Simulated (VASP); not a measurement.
# SnGe5Te6 (P4/mmm) in VASP: a series of runs

SnGe5Te6 is run at these levels: PBE; tasks: single point.

Program: VASP 6.6.1. These are calculated values, not measurements. Logs are shortened: lines on timing, memory, paths and dates and some standing lists are left out, and cuts for length are marked.

## Step 1: The cell of the first run

The structure is tetragonal, space group P4/mmm (No. 123). Conventional cell: a = 4.277 Å, b = 4.277 Å, c = 18.145 Å, α = 90.00°, β = 90.00°, γ = 90.00°. Within 4.0 Å of Sn (site symmetry 4/mmm) lie 6 Te at 3.02 Å. Within 4.0 Å of Ge (site symmetry 4mm) lie 6 Te at 3.02 Å. Within 4.0 Å of Ge (site symmetry 4mm) lie 6 Te at 3.02 Å. Within 4.0 Å of Ge (site symmetry 4/mmm) lie 6 Te at 3.02 Å. Within 4.0 Å of Te (site symmetry 4mm) lie 5 Ge at 3.02 Å and 1 Sn at 3.02 Å. Te (site symmetry 4mm) has 6 Ge at 3.02 Å within 4.0 Å. Te (site symmetry 4/mmm) has 6 Ge at 3.02 Å within 4.0 Å. Te (site symmetry 4/mmm) has 4 Sn at 3.02 Å and 2 Ge at 3.02 Å within 4.0 Å.

## Step 2: Single point, PBE

INCAR reads:

```
SYSTEM = SnGe5Te6
  PREC = Accurate
  ENCUT = 500
  EDIFF = 1E-6
  ISMEAR = 0
  SIGMA = 0.1
  LREAL = .False.
  LASPH = .True.
  NELM = 120
  ALGO = Normal
  ISIF = 2
  LWAVE = .False.
  LCHARG = .False.
  GGA = PE
  NBANDS = 72
  GGA_COMPAT = .False.
```

KPOINTS reads:

```
regular mesh
0
Gamma
  4 4 1
  0 0 0
```

POSCAR reads:

```
SnGe5Te6
1.0
    4.2768315200      0.0000000000      0.0000000000
    0.0000000000      4.2768315200      0.0000000000
    0.0000000000      0.0000000000     18.1450594100
Sn Ge Te
1 5 6
Direct
    0.0000000000      0.0000000000      0.0000000000
    0.5000000000      0.5000000000      0.1666666700
    0.0000000000      0.0000000000      0.3333333300
    0.5000000000      0.5000000000      0.5000000000
    0.0000000000      0.0000000000      0.6666666700
    0.5000000000      0.5000000000      0.8333333300
    0.0000000000      0.0000000000      0.1666666700
    0.5000000000      0.5000000000      0.3333333300
    0.0000000000      0.0000000000      0.5000000000
    0.5000000000      0.5000000000      0.6666666700
    0.0000000000      0.0000000000      0.8333333300
    0.5000000000      0.5000000000      0.0000000000
```

Potentials or basis: VASP PAW PBE potentials, release 64 (Sn_d, Ge_d, Te).

Started as:

```sh
$ cat potpaw_PBE.64/Sn_d/POTCAR potpaw_PBE.64/Ge_d/POTCAR potpaw_PBE.64/Te/POTCAR > POTCAR
$ mpirun -np 1 vasp_std > vasp.out
```

OUTCAR:

```text
SYSTEM = SnGe5Te6
   PREC = Accurate
   ENCUT = 500
   EDIFF = 1E-6
   ISMEAR = 0
   LREAL = .False.
   LASPH = .True.
   NELM = 120
   ISIF = 2
   GGA = PE

 ion  position               nearest neighbor table
   1  0.000  0.000  0.000-  12 3.02  12 3.02  12 3.02  12 3.02   7 3.02  11 3.02
   2  0.500  0.500  0.167-   8 3.02   7 3.02   7 3.02   7 3.02   7 3.02  12 3.02
   3  0.000  0.000  0.333-   7 3.02   8 3.02   8 3.02   8 3.02   8 3.02   9 3.02
   4  0.500  0.500  0.500-   9 3.02   9 3.02   9 3.02   9 3.02  10 3.02   8 3.02
   5  0.000  0.000  0.667-  11 3.02  10 3.02  10 3.02  10 3.02  10 3.02   9 3.02
   6  0.500  0.500  0.833-  10 3.02  11 3.02  11 3.02  11 3.02  11 3.02  12 3.02
   7  0.000  0.000  0.167-   3 3.02   2 3.02   2 3.02   2 3.02   2 3.02   1 3.02
   8  0.500  0.500  0.333-   2 3.02   3 3.02   3 3.02   3 3.02   3 3.02   4 3.02
   9  0.000  0.000  0.500-   4 3.02   4 3.02   4 3.02   4 3.02   5 3.02   3 3.02
  10  0.500  0.500  0.667-   6 3.02   5 3.02   5 3.02   5 3.02   5 3.02   4 3.02
  11  0.000  0.000  0.833-   5 3.02   6 3.02   6 3.02   6 3.02   6 3.02   1 3.02
  12  0.500  0.500  0.000-   1 3.02   1 3.02   1 3.02   1 3.02   6 3.02   2 3.02

  LATTYP: Found a simple tetragonal cell.
 ALAT       =     4.2768315200
 C/A-ratio  =     4.2426406851

  Lattice vectors:

 A1 = (   4.2768315200,   0.0000000000,   0.0000000000)
 A2 = (   0.0000000000,   4.2768315200,   0.0000000000)
 A3 = (   0.0000000000,   0.0000000000,  18.1450594100)

Analysis of symmetry for initial positions (statically):
=====================================================================
 Subroutine PRICEL returns:
 Original cell was already a primitive cell.

 Routine SETGRP: Setting up the symmetry group for a
 simple tetragonal supercell.

 Subroutine GETGRP returns: Found 16 space group operations
 (whereof 16 operations were pure point group operations)
 out of a pool of 16 trial point group operations.

The static configuration has the point symmetry D_4h.

Analysis of symmetry for dynamics (positions and initial velocities):
=====================================================================
 Subroutine PRICEL returns:
 Original cell was already a primitive cell.

 Routine SETGRP: Setting up the symmetry group for a
 simple tetragonal supercell.

 Subroutine GETGRP returns: Found 16 space group operations
 (whereof 16 operations were pure point group operations)
 out of a pool of 16 trial point group operations.

The dynamic configuration has the point symmetry D_4h.

 Subroutine INISYM returns: Found 16 space group operations
 (whereof 16 operations are pure point group operations),
 and found     1 'primitive' translations

----------------------------------------------------------------------------------------

                                     Primitive cell

  volume of cell :     331.8965

  direct lattice vectors                    reciprocal lattice vectors
     4.276831520  0.000000000  0.000000000     0.233817955  0.000000000  0.000000000
     0.000000000  4.276831520  0.000000000     0.000000000  0.233817955  0.000000000
     0.000000000  0.000000000 18.145059410     0.000000000  0.000000000  0.055111421

  length of vectors
     4.276831520  4.276831520 18.145059410     0.233817955  0.233817955  0.055111421

  position of ions in fractional coordinates (direct lattice)
     0.000000000  0.000000000  0.000000000
     0.500000000  0.500000000  0.166666670
     0.000000000  0.000000000  0.333333330
     0.500000000  0.500000000  0.500000000
     0.000000000  0.000000000  0.666666670
     0.500000000  0.500000000  0.833333330
     0.000000000  0.000000000  0.166666670
     0.500000000  0.500000000  0.333333330
     0.000000000  0.000000000  0.500000000
     0.500000000  0.500000000  0.666666670
     0.000000000  0.000000000  0.833333330
     0.500000000  0.500000000  0.000000000

  ion indices of the primitive-cell ions
   primitive index   ion index
                 1           1
                 2           2
                 3           3
                 4           4
                 5           5
                 6           6
                 7           7
                 8           8
                 9           9
                10          10
                11          11
                12          12

----------------------------------------------------------------------------------------

 KPOINTS: regular mesh

Automatic generation of k-mesh.
 Grid dimensions read from file:
 generate k-points for:    4    4    1

 Generating k-lattice:

  Cartesian coordinates                     Fractional coordinates (reciprocal lattice)
     0.058454489  0.000000000  0.000000000     0.250000000  0.000000000  0.000000000
     0.000000000  0.058454489  0.000000000     0.000000000  0.250000000  0.000000000
     0.000000000  0.000000000  0.055111421     0.000000000  0.000000000  1.000000000

  Length of vectors
     0.058454489  0.058454489  0.055111421

  Shift w.r.t. Gamma in fractional coordinates (k-lattice)
     0.000000000  0.000000000  0.000000000

 Subroutine IBZKPT returns following result:
 ===========================================

 Found      6 irreducible k-points:

 Following reciprocal coordinates:
            Coordinates               Weight
  0.000000  0.000000  0.000000      1.000000
  0.250000  0.000000  0.000000      4.000000
  0.500000  0.000000  0.000000      2.000000
  0.250000  0.250000  0.000000      4.000000
  0.500000  0.250000  0.000000      4.000000
  0.500000  0.500000  0.000000      1.000000
   k-points           NKPTS =      6   k-points in BZ     NKDIM =      6   number of bands    NBANDS=     72
   number of dos      NEDOS =    301   number of ions     NIONS =     12
   total plane-waves  NPLWV = 143360
   dimension x,y,z NGX =    32 NGY =   32 NGZ =  140
   dimension x,y,z NGXF=    64 NGYF=   64 NGZF=  280
   ions per type =               1   5   6
   NGX,Y,Z   is equivalent  to a cutoff of  12.44, 12.44, 12.83 a.u.
   NGXF,Y,Z  is equivalent  to a cutoff of  24.88, 24.88, 25.65 a.u.
 SYSTEM =  SnGe5Te6
   PREC   = accura    normal or accurate (medium, high low for compatibility)
   ISTART =      0    job   : 0-new  1-cont  2-samecut
   ICHARG =      2    charge: 1-file 2-atom 10-const
   ISPIN  =      1    spin polarized calculation?
   LNONCOLLINEAR =      F non collinear calculations
   LSORBIT =      F    spin-orbit coupling
   LASPH  =      T    aspherical Exc in radial PAW
   ENCUT  =  500.0 eV  36.75 Ry    6.06 a.u.   7.80  7.80 33.08*2*pi/ulx,y,z
   NELM   =    120;   NELMIN=  2; NELMDL= -5     # of ELM steps
   EDIFF  = 0.1E-05   stopping-criterion for ELM
   LREAL  =      F    real-space projection
   EDIFFG = 0.1E-04   stopping-criterion for IOM
   NSW    =      0    number of steps for IOM
   IBRION =     -1    ionic relax: 0-MD 1-quasi-New 2-CG
   NFREE  =      0    steps in history (QN), initial steepest desc. (CG)
   ISIF   =      2    stress and relaxation
   ISYM   =      2    0-nonsym 1-usesym 2-fastsym
   POTIM  = 0.5000    time-step for ionic-motion
   TEBEG  =    0.0;   TEEND  =   0.0 temperature during run
   PSTRESS=    0.0 pullay stress
   NELECT =     120.0000    total number of electrons
   NUPDOWN=      -1.0000    fix difference up-down
   EMIN   =  10.00;   EMAX   =-10.00  energy-range for DOS
   EFERMI =   0.00;   METHOD = LEGACY
   ISMEAR =     0;   SIGMA  =   0.10  broadening in eV -4-tet -1-fermi 0-gaus
   EFERMI_NEDOS =   21; number of points for ismear=-14 and -15
   IALGO  =     38    algorithm
   IMIX   =      4    mixing-type and parameters
     AMIX     =   0.40;   BMIX     =  1.00
     AMIX_MAG =   1.60;   BMIX_MAG =  1.00
  volume/ion in A,a.u.               =      27.66       186.65
  Fermi-wavevector in a.u.,A,eV,Ry     =   1.166275  2.203940 18.506613  1.360198
  Thomas-Fermi vector in A             =   2.302790
   LORBIT       =      0    0 simple, 1 ext, 2 COOP (PROOUT), +10 PAW based schemes
   GGA     = PE    functional components
   LHFCALC =     F    Hartree Fock is set to
   AEXX    =    0.0000 exact exchange contribution
   IVDW    =     0    specifies the selected vdW correction
   LEPSILON=     F    determine dielectric tensor
   LRPA    =     F    only Hartree local field effects (RPA)
 non-spin polarized calculation
 Gauss-broadening in eV      SIGMA  =   0.10
  energy-cutoff  :      500.00
  volume of cell :      331.90
 maximum number of plane-waves:      8472
 NGX is ok and might be reduce to    32
   NGX = 15   NGY = 15   NGZ = 67

 number of electron     119.9999918 magnetization

 Free energy of the ion-electron system (eV)
  ---------------------------------------------------
  ext. energy  EPLUGINS =         0.00000000
  ---------------------------------------------------
  free energy    TOTEN  =       -46.51863482 eV

  energy without entropy =      -46.51863425  energy(sigma->0) =      -46.51863454

 E-fermi :   6.2733     XC(G=0):  -9.7549

 val. band max:        5.9493749616   @ k =   0.5000   0.0000   0.0000
 cond. band min:       6.5925722331   @ k =   0.5000   0.0000   0.0000
 fundamental gap:      0.6431972715
 Fermi energy:         6.2733012201

 k-point     1 :       0.0000    0.0000    0.0000
  band No.  band energies     occupation
      1     -18.8109      2.00000
      2     -18.8109      2.00000
      3     -18.8094      2.00000
      4     -18.8094      2.00000
      5     -18.8064      2.00000
      6     -18.8064      2.00000
[... 64 lines left out ...]
     71      10.0829      0.00000
     72      10.0896      0.00000
[... 373 lines left out ...]
     71      11.3172      0.00000
     72      11.4253      0.00000

------------------------ aborting loop because EDIFF is reached ----------------------------------------

  FORCE on cell =-STRESS in cart. coord.  units (eV):
  Direction    XX          YY          ZZ          XY          YZ          ZX
  --------------------------------------------------------------------------------------
  -------------------------------------------------------------------------------------
  Total        3.8856830      3.8856830     -1.9534564      0.0000000      0.0000000      0.0000000
  in kB       18.7575134     18.7575134     -9.4299986      0.0000000      0.0000000      0.0000000
  external PRESSURE =       9.3616761 kB  Pullay stress =       0.0000000 kB

 VOLUME and BASIS-vectors are now :
 -----------------------------------------------------------------------------
  energy-cutoff  :      500.00
  volume of cell :      331.90
      direct lattice vectors                 reciprocal lattice vectors
     4.276831520  0.000000000  0.000000000     0.233817955  0.000000000  0.000000000
     0.000000000  4.276831520  0.000000000     0.000000000  0.233817955  0.000000000
     0.000000000  0.000000000 18.145059410     0.000000000  0.000000000  0.055111421

 POSITION                                       TOTAL-FORCE (eV/Angst)
 -----------------------------------------------------------------------------------
      0.00000      0.00000      0.00000        -0.000000      0.000000      0.000000
      2.13842      2.13842      3.02418         0.000000     -0.000000      0.123747
      0.00000      0.00000      6.04835        -0.000000      0.000000      0.019442
      2.13842      2.13842      9.07253        -0.000000      0.000000      0.000000
      0.00000      0.00000     12.09671         0.000000      0.000000     -0.019442
      2.13842      2.13842     15.12088        -0.000000     -0.000000     -0.123747
      0.00000      0.00000      3.02418        -0.000000      0.000000      0.508004
      2.13842      2.13842      6.04835        -0.000000     -0.000000     -0.030632
      0.00000      0.00000      9.07253        -0.000000      0.000000      0.000000
      2.13842      2.13842     12.09671        -0.000000      0.000000      0.030632
      0.00000      0.00000     15.12088        -0.000000      0.000000     -0.508004
      2.13842      2.13842      0.00000        -0.000000      0.000000      0.000000
 -----------------------------------------------------------------------------------
    total drift:                                0.000000     -0.000000      0.000000

  FREE ENERGIE OF THE ION-ELECTRON SYSTEM (eV)
  ---------------------------------------------------
  free  energy   TOTEN  =       -46.5186348208 eV

  energy  without entropy=      -46.5186342497  energy(sigma->0) =      -46.51863454
```

Run time: 3.7 min. Hardware: 1 thread of Intel Xeon 8481C, shared host; peak memory 0.43 GiB.

Results:

- Free energy: -46.5186 eV
- Pressure: 0.9 GPa
- Largest force: 0.508 eV/Å
- Band gap on the k mesh: 0.64 eV

Forces in eV/Å, atoms in the order of the input:
```
Sn   0.000  0.000  0.000
Ge   0.000  0.000  0.124
Ge   0.000  0.000  0.019
Ge   0.000  0.000  0.000
Ge   0.000  0.000 -0.019
Ge   0.000  0.000 -0.124
Te   0.000  0.000  0.508
Te   0.000  0.000 -0.031
Te   0.000  0.000  0.000
Te   0.000  0.000  0.031
Te   0.000  0.000 -0.508
Te   0.000  0.000  0.000
```

Caveat: spin-orbit coupling is left out, which moves the levels of the heavy elements. A k mesh can miss the band edges.

(Part 1 of 2 ends here.)
